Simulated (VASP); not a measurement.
# TiO2 (I4_1/amd) in VASP: single point with r2SCAN+U

Aim: the single point of TiO2 with r2SCAN+U.

All numbers are computed with VASP 6.6.1; they aren't measurements. Logs are shortened: lines on timing, memory, paths and dates and some standing lists are left out, and cuts for length are marked.

### Step 1. The cell of the first run

Symmetry: I4_1/amd, No. 141, tetragonal system. The conventional cell has a = 4.008 Å, b = 4.008 Å, c = 8.669 Å, α = 90.00°, β = 90.00°, γ = 90.00°. Ti (site symmetry -4m2) has 6 O at 1.79 to 2.04 Å within 2.4 Å. O (site symmetry 2mm) has 3 Ti at 1.79 to 2.04 Å and 2 O at 2.45 Å within 2.5 Å.

### Step 2. Single point, r2SCAN+U

File POSCAR:

```
TiO2
1.0
   -2.0039919634      2.0039919634      4.3346705823
    2.0039919634     -2.0039919634      4.3346705823
    2.0039919634      2.0039919634     -4.3346705823
Ti O
2 4
Direct
    0.0000000000      0.0000000000      0.0000000000
    0.7500000000      0.2500000000      0.5000000000
    0.2061136456      0.2061136456      0.0000000000
    0.9561136456      0.4561136456      0.5000000000
    0.5438863544      0.0438863544      0.5000000000
    0.7938863544      0.7938863544      0.0000000000
```

File INCAR.step1:

```
SYSTEM = TiO2
PREC = Accurate
ENCUT = 520
ISMEAR = 0
SIGMA = 0.05
LREAL = .FALSE.
LASPH = .TRUE.
NELM = 150
LMAXMIX = 4
LDAU = .TRUE.
LDAUTYPE = 2
LDAUL = 2 -1
LDAUU = 4 0
LDAUJ = 0 0
NBANDS = 33
GGA = PE
ALGO = Normal
EDIFF = 1E-4
LWAVE = .TRUE.
LCHARG = .FALSE.
```

File INCAR.step2:

```
SYSTEM = TiO2
PREC = Accurate
ENCUT = 520
EDIFF = 1E-7
ISMEAR = 0
SIGMA = 0.05
LREAL = .FALSE.
LASPH = .TRUE.
NELM = 150
ALGO = Normal
ISIF = 2
LWAVE = .FALSE.
LCHARG = .FALSE.
LMAXMIX = 4
LDAU = .TRUE.
LDAUTYPE = 2
LDAUL = 2 -1
LDAUU = 4 0
LDAUJ = 0 0
LDAUPRINT = 1
METAGGA = R2SCAN
LMIXTAU = .TRUE.
NBANDS = 33
ISTART = 1
```

File KPOINTS:

```
regular mesh
0
G
  10 10 10
  0 0 0
```

Potentials or basis: VASP PAW PBE potentials, release 64 (Ti_sv, O).

Launch:

```bash
$ cat potpaw_PBE.64/Ti_sv/POTCAR potpaw_PBE.64/O/POTCAR > POTCAR
$ cp INCAR.step1 INCAR
$ mpirun -np 1 vasp_std > vasp.out
$ cp INCAR.step2 INCAR
$ mpirun -np 1 vasp_std > vasp.out
```

OUTCAR:

```text
SYSTEM = TiO2
   PREC = Accurate
   ENCUT = 520
   EDIFF = 1E-7
   ISMEAR = 0
   LREAL = .FALSE.
   LASPH = .TRUE.
   NELM = 150
   ISIF = 2
   METAGGA = R2SCAN
   ISTART = 1

 ion  position               nearest neighbor table
   1  0.000  0.000  0.000-   3 1.79   6 1.79   4 2.04   5 2.04   5 2.04   4 2.04
   2  0.750  0.250  0.500-   4 1.79   5 1.79   6 2.04   3 2.04   6 2.04   3 2.04
   3  0.206  0.206  0.000-   1 1.79   2 2.04   2 2.04
   4  0.956  0.456  0.500-   2 1.79   1 2.04   1 2.04
   5  0.544  0.044  0.500-   2 1.79   1 2.04   1 2.04
   6  0.794  0.794  0.000-   1 1.79   2 2.04   2 2.04

  LATTYP: Found a body centered tetragonal cell.
 ALAT       =     4.0079839268
 C/A-ratio  =     2.1630179469

  Lattice vectors:

 A1 = (  -2.0039919634,   2.0039919634,   4.3346705823)
 A2 = (   2.0039919634,  -2.0039919634,   4.3346705823)
 A3 = (   2.0039919634,   2.0039919634,  -4.3346705823)

Analysis of symmetry for initial positions (statically):
=====================================================================
 Subroutine PRICEL returns:
 Original cell was already a primitive cell.

 Routine SETGRP: Setting up the symmetry group for a
 body centered tetragonal supercell.

 Subroutine GETGRP returns: Found 16 space group operations
 (whereof  8 operations were pure point group operations)
 out of a pool of 16 trial point group operations.

The static configuration has the point symmetry D_2d.
 The point group associated with its full space group is D_4h.

Analysis of symmetry for dynamics (positions and initial velocities):
=====================================================================
 Subroutine PRICEL returns:
 Original cell was already a primitive cell.

 Routine SETGRP: Setting up the symmetry group for a
 body centered tetragonal supercell.

 Subroutine GETGRP returns: Found 16 space group operations
 (whereof  8 operations were pure point group operations)
 out of a pool of 16 trial point group operations.

The dynamic configuration has the point symmetry D_2d.
 The point group associated with its full space group is D_4h.

 Subroutine INISYM returns: Found 16 space group operations
 (whereof  8 operations are pure point group operations),
 and found     1 'primitive' translations

----------------------------------------------------------------------------------------

                                     Primitive cell

  volume of cell :      69.6319

  direct lattice vectors                    reciprocal lattice vectors
    -2.003991963  2.003991963  4.334670582     0.000000000  0.249501999  0.115349019
     2.003991963 -2.003991963  4.334670582     0.249501999  0.000000000  0.115349019
     2.003991963  2.003991963 -4.334670582     0.249501999  0.249501999  0.000000000

  length of vectors
     5.178931998  5.178931998  5.178931998     0.274875687  0.274875687  0.352849110

  position of ions in fractional coordinates (direct lattice)
     0.000000000  0.000000000  0.000000000
     0.750000000  0.250000000  0.500000000
     0.206113646  0.206113646  0.000000000
     0.956113646  0.456113646  0.500000000
     0.543886354  0.043886354  0.500000000
     0.793886354  0.793886354  0.000000000

  ion indices of the primitive-cell ions
   primitive index   ion index
                 1           1
                 2           2
                 3           3
                 4           4
                 5           5
                 6           6

----------------------------------------------------------------------------------------

 KPOINTS: regular mesh

Automatic generation of k-mesh.
 Grid dimensions read from file:
[... 69 lines left out ...]
   IBRION =     -1    ionic relax: 0-MD 1-quasi-New 2-CG
   NFREE  =      0    steps in history (QN), initial steepest desc. (CG)
   ISIF   =      2    stress and relaxation
   ISYM   =      2    0-nonsym 1-usesym 2-fastsym
   POTIM  = 0.5000    time-step for ionic-motion
   TEBEG  =    0.0;   TEEND  =   0.0 temperature during run
   PSTRESS=    0.0 pullay stress
   NELECT =      48.0000    total number of electrons
   NUPDOWN=      -1.0000    fix difference up-down
   EMIN   =  10.00;   EMAX   =-10.00  energy-range for DOS
   EFERMI =   0.00;   METHOD = LEGACY
   ISMEAR =     0;   SIGMA  =   0.05  broadening in eV -4-tet -1-fermi 0-gaus
   EFERMI_NEDOS =   21; number of points for ismear=-14 and -15
   IALGO  =     38    algorithm
   IMIX   =      4    mixing-type and parameters
     AMIX     =   0.40;   BMIX     =  1.00
     AMIX_MAG =   1.60;   BMIX_MAG =  1.00
  volume/ion in A,a.u.               =      11.61        78.32
  Fermi-wavevector in a.u.,A,eV,Ry     =   1.446170  2.732864 28.455313  2.091407
  Thomas-Fermi vector in A             =   2.564269
   LORBIT       =      0    0 simple, 1 ext, 2 COOP (PROOUT), +10 PAW based schemes
 LDA+U is selected, type is set to LDAUTYPE =  2
   angular momentum for each species LDAUL =     2   -1
   U (eV)           for each species LDAUU =   4.0  0.0
   J (eV)           for each species LDAUJ =   0.0  0.0
   METAGGA = R2SCAN    functional components
   LHFCALC =     F    Hartree Fock is set to
   AEXX    =    0.0000 exact exchange contribution
   IVDW    =     0    specifies the selected vdW correction
   LEPSILON=     F    determine dielectric tensor
   LRPA    =     F    only Hartree local field effects (RPA)
 non-spin polarized calculation
 Gauss-broadening in eV      SIGMA  =   0.05
  energy-cutoff  :      520.00
  volume of cell :       69.63
 maximum number of plane-waves:      1929
   NGX = 19   NGY = 19   NGZ = 19

atom =   1  type =  1  l = 2

 onsite density matrix

spin component  1

  0.0652 -0.0000 -0.0000  0.0000 -0.0000
 -0.0000  0.1169 -0.0000 -0.0000  0.0000
 -0.0000 -0.0000  0.3337 -0.0000  0.0000
  0.0000 -0.0000 -0.0000  0.1169 -0.0000
 -0.0000  0.0000  0.0000 -0.0000  0.1890

spin component  2

  0.0652 -0.0000 -0.0000  0.0000 -0.0000
 -0.0000  0.1169 -0.0000 -0.0000  0.0000
 -0.0000 -0.0000  0.3337 -0.0000  0.0000
  0.0000 -0.0000 -0.0000  0.1169 -0.0000
 -0.0000  0.0000  0.0000 -0.0000  0.1890

 occupancies and eigenvectors

  o =  0.0652  v =  1.0000  0.0000  0.0000  0.0000  0.0000  0.0000  0.0000  0.0000  0.0000  0.0000      0.0000  0.0000  0.0000  0.0000  0.0000  0.0000  0.0000  0.0000  0.0000  0.0000
  o =  0.0652  v =  0.0000  0.0000  0.0000  0.0000  0.0000  1.0000  0.0000  0.0000  0.0000  0.0000      0.0000  0.0000  0.0000  0.0000  0.0000  0.0000  0.0000  0.0000  0.0000  0.0000
  o =  0.1169  v =  0.0000 -0.9694  0.0000  0.2454  0.0000  0.0000  0.0000  0.0000  0.0000  0.0000      0.0000  0.0000  0.0000  0.0000  0.0000  0.0000  0.0000  0.0000  0.0000  0.0000
  o =  0.1169  v =  0.0000  0.0000  0.0000  0.0000  0.0000  0.0000 -0.9694  0.0000  0.2454  0.0000      0.0000  0.0000  0.0000  0.0000  0.0000  0.0000  0.0000  0.0000  0.0000  0.0000
  o =  0.1169  v =  0.0000  0.2454 -0.0000  0.9694  0.0000  0.0000  0.0000  0.0000  0.0000  0.0000      0.0000  0.0000  0.0000  0.0000  0.0000  0.0000  0.0000  0.0000  0.0000  0.0000
  o =  0.1169  v =  0.0000  0.0000  0.0000  0.0000  0.0000  0.0000  0.2454 -0.0000  0.9694  0.0000      0.0000  0.0000  0.0000  0.0000  0.0000  0.0000  0.0000  0.0000  0.0000  0.0000
  o =  0.1890  v =  0.0000 -0.0000  0.0000 -0.0000  1.0000  0.0000  0.0000  0.0000  0.0000  0.0000      0.0000  0.0000  0.0000  0.0000  0.0000  0.0000  0.0000  0.0000  0.0000  0.0000
  o =  0.1890  v =  0.0000  0.0000  0.0000  0.0000  0.0000  0.0000 -0.0000  0.0000 -0.0000  1.0000      0.0000  0.0000  0.0000  0.0000  0.0000  0.0000  0.0000  0.0000  0.0000  0.0000
  o =  0.3337  v =  0.0000  0.0000  0.0000  0.0000  0.0000  0.0000 -0.0000 -1.0000 -0.0000  0.0000      0.0000  0.0000  0.0000  0.0000  0.0000  0.0000  0.0000  0.0000  0.0000  0.0000
  o =  0.3337  v =  0.0000 -0.0000 -1.0000 -0.0000  0.0000  0.0000  0.0000  0.0000  0.0000  0.0000      0.0000  0.0000  0.0000  0.0000  0.0000  0.0000  0.0000  0.0000  0.0000  0.0000

atom =   2  type =  1  l = 2

 onsite density matrix

spin component  1

  0.0652 -0.0000 -0.0000 -0.0000  0.0000
 -0.0000  0.1169 -0.0000 -0.0000  0.0000
 -0.0000 -0.0000  0.3337 -0.0000  0.0000
 -0.0000 -0.0000 -0.0000  0.1169 -0.0000
  0.0000  0.0000  0.0000 -0.0000  0.1890

spin component  2

  0.0652 -0.0000 -0.0000 -0.0000  0.0000
 -0.0000  0.1169 -0.0000 -0.0000  0.0000
 -0.0000 -0.0000  0.3337 -0.0000  0.0000
 -0.0000 -0.0000 -0.0000  0.1169 -0.0000
  0.0000  0.0000  0.0000 -0.0000  0.1890

 occupancies and eigenvectors

  o =  0.0652  v =  1.0000  0.0000  0.0000  0.0000  0.0000  0.0000  0.0000  0.0000  0.0000  0.0000      0.0000  0.0000  0.0000  0.0000  0.0000  0.0000  0.0000  0.0000  0.0000  0.0000
  o =  0.0652  v =  0.0000  0.0000  0.0000  0.0000  0.0000  1.0000  0.0000  0.0000  0.0000  0.0000      0.0000  0.0000  0.0000  0.0000  0.0000  0.0000  0.0000  0.0000  0.0000  0.0000
  o =  0.1169  v =  0.0000  0.0266 -0.0000 -0.9996 -0.0000  0.0000  0.0000  0.0000  0.0000  0.0000      0.0000  0.0000  0.0000  0.0000  0.0000  0.0000  0.0000  0.0000  0.0000  0.0000
  o =  0.1169  v =  0.0000  0.0000  0.0000  0.0000  0.0000  0.0000  0.0266 -0.0000 -0.9996 -0.0000      0.0000  0.0000  0.0000  0.0000  0.0000  0.0000  0.0000  0.0000  0.0000  0.0000
  o =  0.1169  v =  0.0000  0.0000  0.0000  0.0000  0.0000  0.0000 -0.9996  0.0000 -0.0266 -0.0000      0.0000  0.0000  0.0000  0.0000  0.0000  0.0000  0.0000  0.0000  0.0000  0.0000
  o =  0.1169  v =  0.0000 -0.9996  0.0000 -0.0266 -0.0000  0.0000  0.0000  0.0000  0.0000  0.0000      0.0000  0.0000  0.0000  0.0000  0.0000  0.0000  0.0000  0.0000  0.0000  0.0000
  o =  0.1890  v =  0.0000  0.0000  0.0000  0.0000  0.0000  0.0000  0.0000  0.0000  0.0000 -1.0000      0.0000  0.0000  0.0000  0.0000  0.0000  0.0000  0.0000  0.0000  0.0000  0.0000
  o =  0.1890  v =  0.0000  0.0000  0.0000  0.0000 -1.0000  0.0000  0.0000  0.0000  0.0000  0.0000      0.0000  0.0000  0.0000  0.0000  0.0000  0.0000  0.0000  0.0000  0.0000  0.0000
  o =  0.3337  v =  0.0000  0.0000  0.0000  0.0000  0.0000  0.0000 -0.0000 -1.0000  0.0000 -0.0000      0.0000  0.0000  0.0000  0.0000  0.0000  0.0000  0.0000  0.0000  0.0000  0.0000
  o =  0.3337  v =  0.0000 -0.0000 -1.0000  0.0000 -0.0000  0.0000  0.0000  0.0000  0.0000  0.0000      0.0000  0.0000  0.0000  0.0000  0.0000  0.0000  0.0000  0.0000  0.0000  0.0000

 number of electron      48.0000014 magnetization

 Free energy of the ion-electron system (eV)
  ---------------------------------------------------
  ext. energy  EPLUGINS =         0.00000000
  ---------------------------------------------------
  free energy    TOTEN  =       -63.26057416 eV

  energy without entropy =      -63.26057416  energy(sigma->0) =      -63.26057416

 E-fermi :   3.1328     XC(G=0): -11.2973

 val. band max:        2.7811202986   @ k =  -0.4000   0.4000   0.0000
 cond. band min:       6.0112982337   @ k =   0.0000   0.0000   0.0000
 fundamental gap:      3.2301779351
 Fermi energy:         3.1327641530

 k-point     1 :       0.0000    0.0000    0.0000
  band No.  band energies     occupation
      1     -56.4208      2.00000
      2     -56.3354      2.00000
      3     -31.9732      2.00000
      4     -31.5632      2.00000
      5     -31.5632      2.00000
      6     -31.5261      2.00000
[... 853 lines left out ...]
     32      10.1486      0.00000
     33      10.7722      0.00000

 [... further k-points ...]

------------------------ aborting loop because EDIFF is reached ----------------------------------------

  FORCE on cell =-STRESS in cart. coord.  units (eV):
  Direction    XX          YY          ZZ          XY          YZ          ZX
  --------------------------------------------------------------------------------------
  -------------------------------------------------------------------------------------
  Total       -2.1834423     -2.1834423     27.0050671      0.0000000      0.0000000      0.0000000
  in kB      -50.2393782    -50.2393782    621.3664525      0.0000000      0.0000000      0.0000000
  external PRESSURE =     173.6292320 kB  Pullay stress =       0.0000000 kB

 VOLUME and BASIS-vectors are now :
 -----------------------------------------------------------------------------
  energy-cutoff  :      520.00
  volume of cell :       69.63
      direct lattice vectors                 reciprocal lattice vectors
    -2.003991963  2.003991963  4.334670582     0.000000000  0.249501999  0.115349019
     2.003991963 -2.003991963  4.334670582     0.249501999  0.000000000  0.115349019
     2.003991963  2.003991963 -4.334670582     0.249501999  0.249501999  0.000000000

 POSITION                                       TOTAL-FORCE (eV/Angst)
 -----------------------------------------------------------------------------------
      0.00000      0.00000      0.00000        -0.000000     -0.000000      0.000000
      0.00000      2.00399      2.16734        -0.000000     -0.000000      0.000000
      0.00000      0.00000      1.78687         0.000000      0.000000      3.800126
      0.00000      2.00399      3.95420         0.000000      0.000000      3.800126
      0.00000      2.00399      0.38047        -0.000000     -0.000000     -3.800126
      0.00000      0.00000      6.88247        -0.000000     -0.000000     -3.800126
 -----------------------------------------------------------------------------------
    total drift:                               -0.000000      0.000000     -0.000000

  FREE ENERGIE OF THE ION-ELECTRON SYSTEM (eV)
  ---------------------------------------------------
  free  energy   TOTEN  =       -63.2605741593 eV

  energy  without entropy=      -63.2605741593  energy(sigma->0) =      -63.26057416
```

Wall time 28 min (1 thread of Intel Xeon 6975P-C, shared host); peak memory 0.38 GiB.

What came out:

```
Free energy            : -63.2606 eV
Pressure               : 17.4 GPa
Largest force          : 3.800 eV/Å
Band gap on the k mesh : 3.23 eV (least direct gap 3.43 eV)
```

Forces in eV/Å, atoms in the order of the input:
```
Ti   0.000  0.000  0.000
Ti   0.000  0.000  0.000
O    0.000  0.000  3.800
O    0.000  0.000  3.800
O    0.000  0.000 -3.800
O    0.000  0.000 -3.800
```

Eigenvalues of the final occupation matrices:
```csv
site,spin,trace,eigenvalues
site 1 d,1,0.82,0.07 0.12 0.12 0.19 0.33
site 1 d,2,0.82,0.07 0.12 0.12 0.19 0.33
site 2 d,1,0.82,0.07 0.12 0.12 0.19 0.33
site 2 d,2,0.82,0.07 0.12 0.12 0.19 0.33
```

Caveat: the stress differs along the axes, from -5 to 62 GPa; the PAW data sets were made with another functional, which shifts forces and pressure a little. A k mesh can miss the band edges.
